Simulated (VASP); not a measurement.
# Ga2SbAs (R3m) in VASP: single point with PBEsol

Aim: the single point of Ga2SbAs with PBEsol.

Everything below comes from runs of VASP 6.6.1. Logs are shortened: lines on timing, memory, paths and dates and some standing lists are left out, and cuts for length are marked.

## 1. The cell of the first run

Symmetry: R3m, No. 160, trigonal system. The conventional cell has a = 4.167 Å, b = 4.167 Å, c = 20.437 Å, α = 90.00°, β = 90.00°, γ = 120.00°. Within 3.2 Å of Ga (site symmetry 3m) lie 1 As at 2.45 Å and 3 Sb at 2.59 Å. Ga (site symmetry 3m) has 3 As at 2.52 Å and 1 Sb at 2.65 Å within 3.3 Å. Within 3.4 Å of Sb (site symmetry 3m) lie 4 Ga at 2.59 to 2.65 Å. As (site symmetry 3m) has 4 Ga at 2.45 to 2.52 Å within 3.2 Å.

## 2. Single point, PBEsol

The input, INCAR:

```
  PREC = Accurate
  ENCUT = 500
  EDIFF = 1E-6
  ISMEAR = -1
  SIGMA = 0.15
  LREAL = F
  LASPH = T
  NELM = 120
  ALGO = Normal
  ISIF = 2
  LWAVE = F
  LCHARG = T
  GGA = PS
  LELF = T
  LVHAR = T
  NBANDS = 26
  GGA_COMPAT = F
```

The input, KPOINTS:

```
regular mesh
0
Gamma
  12 12 12
```

The input, POSCAR:

```
Ga2SbAs
1.0
    2.0835297788      1.2029264786      6.8122369063
   -2.0835297788      1.2029264786      6.8122369063
    0.0000000000     -2.4058529573      6.8122369063
Ga Sb As
2 1 1
Direct
   -0.0051909672     -0.0051909672     -0.0051909672
    0.5048910831      0.5048910831      0.5048910831
    0.3753455558      0.3753455558      0.3753455558
    0.8749543382      0.8749543382      0.8749543382
```

Potentials or basis: VASP PAW PBE potentials, release 64 (Ga_d, Sb, As).

Started as:

```bash
$ cat potpaw_PBE.64/Ga_d/POTCAR potpaw_PBE.64/Sb/POTCAR potpaw_PBE.64/As/POTCAR > POTCAR
$ mpirun -np 1 vasp_std > vasp.out
```

OUTCAR:

```text
PREC = Accurate
   ENCUT = 500
   EDIFF = 1E-6
   ISMEAR = -1
   LREAL = F
   LASPH = T
   NELM = 120
   ISIF = 2
   GGA = PS

 ion  position               nearest neighbor table
   1  0.995  0.995  0.995-   4 2.45   3 2.59   3 2.59   3 2.59
   2  0.505  0.505  0.505-   4 2.52   4 2.52   4 2.52   3 2.65
   3  0.375  0.375  0.375-   1 2.59   1 2.59   1 2.59   2 2.65
   4  0.875  0.875  0.875-   1 2.45   2 2.52   2 2.52   2 2.52

  LATTYP: Found a trigonal (rhomboedric) cell.
 ALAT       =     7.2245899620
 COS(alpha) =     0.8336575810

  Lattice vectors:

 A1 = (   2.0835297788,   1.2029264786,   6.8122369063)
 A2 = (  -2.0835297788,   1.2029264786,   6.8122369063)
 A3 = (   0.0000000000,  -2.4058529573,   6.8122369063)

Analysis of symmetry for initial positions (statically):
=====================================================================
 Subroutine PRICEL returns:
 Original cell was already a primitive cell.

 Routine SETGRP: Setting up the symmetry group for a
 trigonal (rhombohedral) supercell.

 Subroutine GETGRP returns: Found  6 space group operations
 (whereof  6 operations were pure point group operations)
 out of a pool of 12 trial point group operations.

The static configuration has the point symmetry C_3v.

Analysis of symmetry for dynamics (positions and initial velocities):
=====================================================================
 Subroutine PRICEL returns:
 Original cell was already a primitive cell.

 Routine SETGRP: Setting up the symmetry group for a
 trigonal (rhombohedral) supercell.

 Subroutine GETGRP returns: Found  6 space group operations
 (whereof  6 operations were pure point group operations)
 out of a pool of 12 trial point group operations.

The dynamic configuration has the point symmetry C_3v.

 Subroutine INISYM returns: Found  6 space group operations
 (whereof  6 operations are pure point group operations),
 and found     1 'primitive' translations

----------------------------------------------------------------------------------------

                                     Primitive cell

  volume of cell :     102.4424

  direct lattice vectors                    reciprocal lattice vectors
     2.083529779  1.202926479  6.812236906     0.239977372  0.138551000  0.048931553
    -2.083529779  1.202926479  6.812236906    -0.239977372  0.138551000  0.048931553
     0.000000000 -2.405852957  6.812236906     0.000000000 -0.277102000  0.048931553

  length of vectors
     7.224589962  7.224589962  7.224589962     0.281389082  0.281389082  0.281389082

  position of ions in fractional coordinates (direct lattice)
     0.994809033  0.994809033  0.994809033
     0.504891083  0.504891083  0.504891083
     0.375345556  0.375345556  0.375345556
     0.874954338  0.874954338  0.874954338

  ion indices of the primitive-cell ions
   primitive index   ion index
                 1           1
                 2           2
                 3           3
                 4           4

----------------------------------------------------------------------------------------

 KPOINTS: regular mesh

Automatic generation of k-mesh.
 Grid dimensions read from file:
 generate k-points for:   12   12   12

 Generating k-lattice:

  Cartesian coordinates                     Fractional coordinates (reciprocal lattice)
     0.019998114  0.011545917  0.004077629     0.083333333  0.000000000  0.000000000
    -0.019998114  0.011545917  0.004077629     0.000000000  0.083333333  0.000000000
     0.000000000 -0.023091833  0.004077629     0.000000000  0.000000000  0.083333333

  Length of vectors
     0.023449090  0.023449090  0.023449090

  Shift w.r.t. Gamma in fractional coordinates (k-lattice)
     0.000000000  0.000000000  0.000000000

 Subroutine IBZKPT returns following result:
 ===========================================

 Found    189 irreducible k-points:

 Following reciprocal coordinates:
            Coordinates               Weight
  0.000000  0.000000  0.000000      1.000000
  0.083333 -0.000000  0.000000      6.000000
  0.166667  0.000000  0.000000      6.000000
  0.250000 -0.000000  0.000000      6.000000
  0.333333 -0.000000 -0.000000      6.000000
  0.416667  0.000000  0.000000      6.000000
[... 16 lines left out ...]
  0.500000  0.166667  0.000000     12.000000
 -0.416667  0.166667 -0.000000     12.000000
 [... further k-points ...]
   k-points           NKPTS =    189   k-points in BZ     NKDIM =    189   number of bands    NBANDS=     26
   number of dos      NEDOS =    301   number of ions     NIONS =      4
   total plane-waves  NPLWV = 157464
   dimension x,y,z NGX =    54 NGY =   54 NGZ =   54
   dimension x,y,z NGXF=   108 NGYF=  108 NGZF=  108
   ions per type =               2   1   1
   NGX,Y,Z   is equivalent  to a cutoff of  12.43, 12.43, 12.43 a.u.
   NGXF,Y,Z  is equivalent  to a cutoff of  24.85, 24.85, 24.85 a.u.
 SYSTEM =  unknown system
   PREC   = accura    normal or accurate (medium, high low for compatibility)
   ISTART =      0    job   : 0-new  1-cont  2-samecut
   ICHARG =      2    charge: 1-file 2-atom 10-const
   ISPIN  =      1    spin polarized calculation?
   LNONCOLLINEAR =      F non collinear calculations
   LSORBIT =      F    spin-orbit coupling
   LASPH  =      T    aspherical Exc in radial PAW
   ENCUT  =  500.0 eV  36.75 Ry    6.06 a.u.  13.17 13.17 13.17*2*pi/ulx,y,z
   NELM   =    120;   NELMIN=  2; NELMDL= -5     # of ELM steps
   EDIFF  = 0.1E-05   stopping-criterion for ELM
   LREAL  =      F    real-space projection
   EDIFFG = 0.1E-04   stopping-criterion for IOM
   NSW    =      0    number of steps for IOM
   IBRION =     -1    ionic relax: 0-MD 1-quasi-New 2-CG
   NFREE  =      0    steps in history (QN), initial steepest desc. (CG)
   ISIF   =      2    stress and relaxation
   ISYM   =      2    0-nonsym 1-usesym 2-fastsym
   POTIM  = 0.5000    time-step for ionic-motion
   TEBEG  =    0.0;   TEEND  =   0.0 temperature during run
   PSTRESS=    0.0 pullay stress
   NELECT =      36.0000    total number of electrons
   NUPDOWN=      -1.0000    fix difference up-down
   EMIN   =  10.00;   EMAX   =-10.00  energy-range for DOS
   EFERMI =   0.00;   METHOD = LEGACY
   ISMEAR =    -1;   SIGMA  =   0.15  broadening in eV -4-tet -1-fermi 0-gaus
   EFERMI_NEDOS =   21; number of points for ismear=-14 and -15
   IALGO  =     38    algorithm
   IMIX   =      4    mixing-type and parameters
     AMIX     =   0.40;   BMIX     =  1.00
     AMIX_MAG =   1.60;   BMIX_MAG =  1.00
  volume/ion in A,a.u.               =      25.61       172.83
  Fermi-wavevector in a.u.,A,eV,Ry     =   1.155267  2.183138 18.158907  1.334642
  Thomas-Fermi vector in A             =   2.291897
   LORBIT       =      0    0 simple, 1 ext, 2 COOP (PROOUT), +10 PAW based schemes
   GGA     = PS    functional components
   LHFCALC =     F    Hartree Fock is set to
   AEXX    =    0.0000 exact exchange contribution
   IVDW    =     0    specifies the selected vdW correction
   LEPSILON=     F    determine dielectric tensor
   LRPA    =     F    only Hartree local field effects (RPA)
 non-spin polarized calculation
  energy-cutoff  :      500.00
  volume of cell :      102.44
 maximum number of plane-waves:      2629
 NGX is ok and might be reduce to    54
   NGX = 27   NGY = 27   NGZ = 27

 number of electron      35.9999992 magnetization

 Free energy of the ion-electron system (eV)
  ---------------------------------------------------
  ext. energy  EPLUGINS =         0.00000000
  ---------------------------------------------------
  free energy    TOTEN  =       -17.11147798 eV

  energy without entropy =      -17.09482688  energy(sigma->0) =      -17.10315243

 E-fermi :   4.5992     XC(G=0):  -9.4985

 val. band max:        4.5738763475   @ k =   0.2500   0.2500   0.2500
 cond. band min:       4.6160977245   @ k =   0.3333   0.3333   0.3333
 fundamental gap:      0.0422213770
 Fermi energy:         4.5992476462

 k-point     1 :       0.0000    0.0000    0.0000
  band No.  band energies     occupation
      1     -10.7379      2.00000
      2     -10.6996      2.00000
      3     -10.6996      2.00000
      4     -10.6505      2.00000
      5     -10.6505      2.00000
      6     -10.4967      2.00000
[... 18 lines left out ...]
     25       8.4438      0.00000
     26      10.5583      0.00000

 k-point     2 :       0.0833   -0.0000    0.0000
  band No.  band energies     occupation
      1     -10.7386      2.00000
      2     -10.7007      2.00000
      3     -10.6983      2.00000
      4     -10.6511      2.00000
      5     -10.6503      2.00000
      6     -10.4957      2.00000
[... 18 lines left out ...]
     25       8.6824      0.00000
     26      10.9652      0.00000

 k-point     3 :       0.1667    0.0000    0.0000
  band No.  band energies     occupation
      1     -10.7416      2.00000
      2     -10.7025      2.00000
      3     -10.6947      2.00000
      4     -10.6527      2.00000
      5     -10.6497      2.00000
      6     -10.4939      2.00000
[... 18 lines left out ...]
     25       9.3178      0.00000
     26      11.5188      0.00000

 k-point     4 :       0.2500   -0.0000    0.0000
  band No.  band energies     occupation
      1     -10.7477      2.00000
      2     -10.7027      2.00000
      3     -10.6901      2.00000
      4     -10.6547      2.00000
      5     -10.6485      2.00000
      6     -10.4943      2.00000
[... 18 lines left out ...]
     25      10.1504      0.00000
     26      10.9974      0.00000
[... 496 lines left out ...]
      1     -10.7560      2.00000
      2     -10.7021      2.00000
      3     -10.6856      2.00000
      4     -10.6560      2.00000
      5     -10.6478      2.00000
      6     -10.4974      2.00000
[... 18 lines left out ...]
     25      10.3535      0.00000
     26      11.2307      0.00000

 k-point    23 :       0.5000    0.1667    0.0000
  band No.  band energies     occupation
      1     -10.7604      2.00000
      2     -10.7008      2.00000
      3     -10.6841      2.00000
      4     -10.6565      2.00000
      5     -10.6471      2.00000
      6     -10.5000      2.00000
[... 18 lines left out ...]
     25      10.8035      0.00000
     26      11.5110      0.00000

 k-point    24 :      -0.4167    0.1667   -0.0000
  band No.  band energies     occupation
      1     -10.7620      2.00000
      2     -10.7002      2.00000
      3     -10.6837      2.00000
      4     -10.6567      2.00000
      5     -10.6469      2.00000
      6     -10.5010      2.00000
[... 18 lines left out ...]
     25      11.0944      0.00000
     26      11.7762      0.00000

 [... further k-points ...]

------------------------ aborting loop because EDIFF is reached ----------------------------------------

  FORCE on cell =-STRESS in cart. coord.  units (eV):
  Direction    XX          YY          ZZ          XY          YZ          ZX
  --------------------------------------------------------------------------------------
  -------------------------------------------------------------------------------------
  Total        0.0766638      0.0766638      0.0796561      0.0000000     -0.0000000      0.0000000
  in kB        1.1990053      1.1990053      1.2458046      0.0000000     -0.0000000      0.0000000
  external PRESSURE =       1.2146050 kB  Pullay stress =       0.0000000 kB

 VOLUME and BASIS-vectors are now :
 -----------------------------------------------------------------------------
  energy-cutoff  :      500.00
  volume of cell :      102.44
      direct lattice vectors                 reciprocal lattice vectors
     2.083529779  1.202926479  6.812236906     0.239977372  0.138551000  0.048931553
    -2.083529779  1.202926479  6.812236906    -0.239977372  0.138551000  0.048931553
     0.000000000 -2.405852957  6.812236906     0.000000000 -0.277102000  0.048931553

 POSITION                                       TOTAL-FORCE (eV/Angst)
 -----------------------------------------------------------------------------------
      0.00000     -0.00000     20.33062         0.000000      0.000000     -0.001835
      0.00000     -0.00000     10.31831         0.000000     -0.000000      0.002080
      0.00000     -0.00000      7.67083         0.000000     -0.000000      0.000837
      0.00000     -0.00000     17.88119         0.000000      0.000000     -0.001082
 -----------------------------------------------------------------------------------
    total drift:                                0.000000     -0.000000     -0.000517

  FREE ENERGIE OF THE ION-ELECTRON SYSTEM (eV)
  ---------------------------------------------------
  free  energy   TOTEN  =       -17.1114779759 eV

  energy  without entropy=      -17.0948268768  energy(sigma->0) =      -17.10315243
```

Wall time 34 min (1 thread of Oxide Virtual Turin-like, shared host); peak memory 0.7 GiB.

Results:

| Item | Value |
| --- | --- |
| Free energy | -17.1115 eV |
| Pressure | 0.1 GPa |
| Band gap on the k mesh | zero (bands 18 and 19 overlap by 0.03 eV) |

Forces on the atoms (eV/Å):
```
Ga   0.000  0.000 -0.002
Ga   0.000  0.000  0.002
Sb   0.000  0.000  0.001
As   0.000  0.000 -0.001
```

Caveat: semilocal functionals underestimate gaps, and a narrow one can read as zero; the PAW data sets were made with another functional, which shifts forces and pressure a little; spin-orbit coupling is left out, which moves the levels of the heavy elements.

The gap in the log of VASP goes by the Fermi energy; the results here count the filled bands.